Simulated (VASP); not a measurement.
Here is a VASP 6.6.1 calculation.

File POSCAR:

```
BAs
1.0
    4.7838343938      0.0000000000      0.0000000000
    0.0000000000      2.3919171969     -2.3919171969
    0.0000000000      7.1757515908      7.1757515908
B As
6 6
Direct
    0.0000000000      0.0000000000      0.3333333333
    0.5000000000      0.5000000000      0.5000000000
    0.0000000000      0.0000000000      0.6666666667
    0.5000000000      0.5000000000      0.8333333333
    0.0000000000      0.0000000000      1.0000000000
    0.5000000000      0.5000000000      0.1666666667
    0.7500000000      0.0000000000      0.5000000000
    0.2500000000      0.5000000000      0.6666666667
    0.7500000000      0.0000000000      0.8333333333
    0.2500000000      0.5000000000      1.0000000000
    0.7500000000      0.0000000000      0.1666666667
    0.2500000000      0.5000000000      0.3333333333
```

Contents of INCAR.step1:

```
SYSTEM = BAs
ALGO = Normal
EDIFF = 1E-5
ENCUT = 550
GGA = PE
GGA_COMPAT = .FALSE.
ISMEAR = 0
LASPH = .TRUE.
LCHARG = .FALSE.
LREAL = .FALSE.
LWAVE = .TRUE.
NBANDS = 36
NELM = 120
PREC = Accurate
SIGMA = 0.05
```

File INCAR.step2:

```
SYSTEM = BAs
ALGO = Normal
EDIFF = 1E-6
ENCUT = 550
GGA_COMPAT = .FALSE.
ISIF = 2
ISMEAR = 0
ISTART = 1
LASPH = .TRUE.
LCHARG = .FALSE.
LMIXTAU = .TRUE.
LREAL = .FALSE.
LWAVE = .FALSE.
METAGGA = R2SCAN
NBANDS = 36
NELM = 120
PREC = Accurate
SIGMA = 0.05
```

File KPOINTS:

```
k-points
0
G
  6 8 3
  0 0 0
```

Potentials or basis: VASP PAW PBE potentials, release 64 (B, As).

Run with:

```console
$ cat potpaw_PBE.64/B/POTCAR potpaw_PBE.64/As/POTCAR > POTCAR
$ cp INCAR.step1 INCAR
$ mpirun -np 1 vasp_std > vasp.out
$ cp INCAR.step2 INCAR
$ mpirun -np 1 vasp_std > vasp.out
```

Q: What does it give for the band gap on the k mesh?

A: 1.38 eV.

Q: What does it give for the pressure?

A: 0.2 GPa.

Caveat: the PAW data sets were made with another functional, which shifts forces and pressure a little. A k mesh can miss the band edges.

Cost: the r2SCAN single point behind this (12 atoms in its input) took 6.9 min of wall time on one MPI rank of Intel Xeon 6975P-C (Granite Rapids). The host was shared, so the time is rough.
